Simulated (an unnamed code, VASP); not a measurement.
# One calculation of Si, two programs

```xyz
4
Lattice="-3.3907 3.3907 1.9601 3.3907 -3.3907 1.9601 3.3907 3.3907 -1.9601" Properties=species:S:1:pos:R:3 pbc="T T T"
Si   -2.1782    2.1782    1.9601
Si    2.1782   -2.1782    1.9601
Si    2.1782    2.1782    1.9601
Si    1.2125    1.2125    0.0000
```

Change from the starting cell: volume scaled by 1.06.

Alike in both runs: task single point; functional PBEsol; k mesh 8 × 8 × 8; occupations fermi-dirac, width 0.05 eV; no spin polarisation.

```csv
,VASP,unnamed code
version,VASP 6.6.1,unnamed code
potentials or method,"VASP PAW PBE potentials, release 64 (Si), cutoff 520 eV","all-electron LAPW, scalar-relativistic"
```

The unnamed code gave:

```
gap on the k mesh at the Fermi level (eV)                     : 0.16
least direct gap on the mesh (eV)                             : 0.35
pressure (GPa)                                                : -4.7
traceless stress, the component that is largest in VASP (GPa) : -0.21
rms of the force components (eV/Å)                            : 0.053
```

Problem. What did VASP give for the same quantities?

Solution. gap on the k mesh at the Fermi level (eV): 0.16; least direct gap on the mesh (eV): 0.34; pressure (GPa): -4.6; traceless stress, the component that is largest in VASP (GPa): -0.22; rms of the force components (eV/Å): 0.051.

VASP's potentials were made for PBE, not for PBEsol. Atom by atom the forces differ by 0.001 eV/Å (rms over components). The unnamed code ran all-electron here, and VASP with PAW potentials.

How long it took:

|  | VASP | unnamed code |
| --- | --- | --- |
| wall time | not given | 6.5 s |
| run on | 1 core | 2 threads |
| processor | Intel Xeon Platinum 8488C (Sapphire Rapids) | Intel Xeon 6975P-C (Granite Rapids) |
| launch command | `mpirun -np 1 vasp_std > vasp.out` | `dft run input.yaml --threads 2 --pin off --max-ram 8192MiB --backend cpu --events-out ev --progress --plain --runs-dir out` |

Each time is that of a single run on a shared host, so it is rough. A time includes anything else that the run computed. The unnamed code was a development build. These times show the scale of the cost.
